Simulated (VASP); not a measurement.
Wanted: the native input for a VASP 6.6.1 run.

```
Task                   : single point
Functional             : PBEsol
Potentials or basis    : VASP PAW PBE potentials, release 64 (Sn_d, K_sv, Ta_pv, O)
Cutoff                 : 520 eV
k mesh                 : 1 × 1 × 1, shifted
Occupations            : fermi-dirac, width 0.05 eV
Spin                   : no spin polarisation
Dipole correction      : no
Further INCAR settings : LREAL = Auto; ALGO = Normal; EDIFF = 1e-06; NBANDS = 183; ISYM = -1
```

The structure of K3Ta4SnO12 lies in POSCAR:

```
K3Ta4SnO12
1.0
    7.9708780000      0.0000000000      0.0000000000
    0.0000000000      7.9708780000      0.0000000000
    0.0000000000      0.0000000000      7.9708780000
Sn K Ta O
2 6 8 24
Direct
    0.0011150000      0.9458200000      0.0013970000
    0.5010270000      0.4457140000      0.5011810000
    0.0012260000      0.9984200000      0.5003260000
    0.0009760000      0.4948520000      0.9998560000
    0.0012510000      0.4985020000      0.5003760000
    0.5012970000      0.9985100000      0.0003510000
    0.5007800000      0.9947730000      0.4998660000
    0.5012510000      0.4984450000      0.0003710000
    0.2468750000      0.2467800000      0.2459370000
    0.2475390000      0.2445980000      0.7535350000
    0.2554300000      0.7463120000      0.2542480000
    0.2543630000      0.7447950000      0.7467190000
    0.7542560000      0.2447660000      0.2466990000
    0.7553480000      0.2463690000      0.7542790000
    0.7476050000      0.7445090000      0.2535650000
    0.7470240000      0.7468040000      0.7460480000
    0.2546750000      0.2518700000      0.9999980000
    0.2594420000      0.2639180000      0.5000300000
    0.2423080000      0.7650140000      0.9990330000
    0.2487530000      0.7512920000      0.4991540000
    0.7484580000      0.2515350000      0.9991460000
    0.7423060000      0.2649530000      0.4990210000
    0.7594960000      0.7641200000      0.0001170000
    0.7550310000      0.7519820000      0.5000440000
    0.0010400000      0.2518100000      0.2541720000
    0.0002390000      0.2517510000      0.7475670000
    0.0001860000      0.7648080000      0.2412850000
    0.0012320000      0.7640170000      0.7582360000
    0.5011030000      0.2639830000      0.2583520000
    0.5000920000      0.2652580000      0.7413390000
    0.5002980000      0.7515560000      0.2475000000
    0.5011290000      0.7520950000      0.7542690000
    0.2532740000      0.0036490000      0.2520820000
    0.2533400000      0.0032330000      0.7444240000
    0.2453400000      0.5038190000      0.2438750000
    0.2461230000      0.5032190000      0.7520400000
    0.7458390000      0.0031450000      0.2518550000
    0.7451260000      0.0039750000      0.7439870000
    0.7535050000      0.5031410000      0.2444560000
    0.7535330000      0.5038420000      0.7522020000
```

The input as run:

INCAR

```
SYSTEM = K3Ta4SnO12
ALGO = Normal
EDIFF = 1E-6
ENCUT = 520
GGA = PS
GGA_COMPAT = .FALSE.
ISIF = 2
ISMEAR = -1
ISYM = -1
LASPH = .TRUE.
LCHARG = .TRUE.
LELF = .TRUE.
LREAL = Auto
LVHAR = .TRUE.
LWAVE = .FALSE.
NBANDS = 183
NELM = 120
PREC = Accurate
SIGMA = 0.05
```

KPOINTS

```
explicit points
1
Reciprocal
  0.25000000   0.25000000   0.25000000 1
```

Potentials or basis: VASP PAW PBE potentials, release 64 (Sn_d, K_sv, Ta_pv, O).

The run is started by

```bash
$ cat potpaw_PBE.64/Sn_d/POTCAR potpaw_PBE.64/K_sv/POTCAR potpaw_PBE.64/Ta_pv/POTCAR potpaw_PBE.64/O/POTCAR > POTCAR
$ mpirun -np 1 vasp_std > vasp.out
```

Results of the run:

```json
{
  "Pressure": "3.5 GPa",
  "Largest force": "0.155 eV/Å"
}
```

Caveat: the PAW data sets were made with another functional, which shifts forces and pressure a little.

Wall time 2.8 min on 1 thread of Intel(R) Xeon(R) Platinum 8488C (Sapphire Rapids) (shared host), peak memory 0.52 GiB.
